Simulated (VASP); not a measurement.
Wanted: the native input for a VASP 6.6.1 run.

```
Task                   : single point
Functional             : r2SCAN
Potentials or basis    : VASP PAW PBE potentials, release 64 (Co)
Cutoff                 : 520 eV
k mesh                 : 11 × 11 × 15
Occupations            : fermi-dirac, width 0.1 eV
Spin                   : no spin polarisation
Dipole correction      : no
Further INCAR settings : ALGO = Normal; EDIFF = 1e-07; NBANDS = 20
```

The system is Co.

```
CELL_PARAMETERS angstrom
4.00755 0.00000 0.00000
-2.00378 3.47064 0.00000
0.00000 0.00000 2.45721
ATOMIC_POSITIONS crystal
Co 0.00000 0.00000 0.00000
Co 0.33333 0.66667 0.50000
Co 0.66667 0.33333 0.50000
```

This cell differs from its parent crystal: volume scaled by 1.12.

These files were run (other wordings do the same):

POSCAR

```
Co
1.0
    4.0075521583      0.0000000000      0.0000000000
   -2.0037760792      3.4706419761      0.0000000000
    0.0000000000      0.0000000000      2.4572135205
Co
3
Direct
    0.0000000000      0.0000000000      0.0000000000
    0.3333333333      0.6666666667      0.5000000000
    0.6666666667      0.3333333333      0.5000000000
```

INCAR.step1

```
PREC = Accurate
ENCUT = 520
ISMEAR = -1
SIGMA = 0.1
LREAL = F
LASPH = T
NELM = 60
NBANDS = 20
GGA = PE
ALGO = Normal
EDIFF = 1E-4
LWAVE = T
LCHARG = F
```

INCAR.step2

```
PREC = Accurate
ENCUT = 520
EDIFF = 1E-7
ISMEAR = -1
SIGMA = 0.1
LREAL = F
LASPH = T
NELM = 60
ALGO = Normal
ISIF = 2
LWAVE = F
LCHARG = F
METAGGA = R2SCAN
LMIXTAU = T
NBANDS = 20
ISTART = 1
```

KPOINTS

```
regular mesh
0
Gamma
  11 11 15
```

Potentials or basis: VASP PAW PBE potentials, release 64 (Co).

Run with:

```console
$ cat potpaw_PBE.64/Co/POTCAR > POTCAR
$ cp INCAR.step1 INCAR
$ mpirun -np 1 vasp_std > vasp.out
$ cp INCAR.step2 INCAR
$ mpirun -np 1 vasp_std > vasp.out
```

Results of the run:

```yaml
Pressure: -22.8 GPa
```

Caveat: the PAW data sets were made with another functional, which shifts forces and pressure a little; the run has no spin polarisation.

Wall time 5.2 min on 1 thread of Intel(R) Xeon(R) Platinum 8488C (Sapphire Rapids) (shared host), peak memory 0.2 GiB.
